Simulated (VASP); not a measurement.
Set up this calculation in VASP 6.6.1, as the native input.

- Task: single point
- Functional: LDA
- Potentials or basis: VASP PAW LDA potentials, release 64 (C)
- Cutoff: 600 eV
- k mesh: 12 × 12 × 12
- Occupations: methfessel-paxton, width 0.05 eV
- Spin: no spin polarisation
- Dipole correction: no
- Further INCAR settings: ALGO = Normal; EDIFF = 1e-06; NBANDS = 11

The structure of C lies in POSCAR:

```
C
1.0
    0.0000000000      1.8827523762      1.7966710835
    1.6178868602      0.0000000000      1.7966710835
    1.6178868602      1.8827523762      0.0000000000
C
2
Direct
    0.5000000000      0.5000000000      0.5000000000
    0.7500000000      0.7500000000      0.7500000000
```

One way to write it, as run:

INCAR

```
PREC = Accurate
ENCUT = 600
EDIFF = 1E-6
ISMEAR = 1
SIGMA = 0.05
LREAL = F
LASPH = T
NELM = 120
ALGO = Normal
ISIF = 2
LWAVE = F
LCHARG = F
GGA = CA
NBANDS = 11
GGA_COMPAT = F
```

KPOINTS

```
Automatic mesh
0
Gamma
  12 12 12
```

Potentials or basis: VASP PAW LDA potentials, release 64 (C).

Launch:

```bash
$ cat potpaw_LDA.64/C/POTCAR > POTCAR
$ mpirun -np 1 vasp_std > vasp.out
```

It gave:

```json
{"Pressure": "3.9 GPa", "Band gap on the k mesh": "1.04 eV (least direct gap 3.61 eV)"}
```

Caveat: the stress differs along the axes, from -60 to 76 GPa.

Wall time 22 s on 1 thread of Intel Xeon 8481C, on a shared host, peak memory 0.14 GiB.
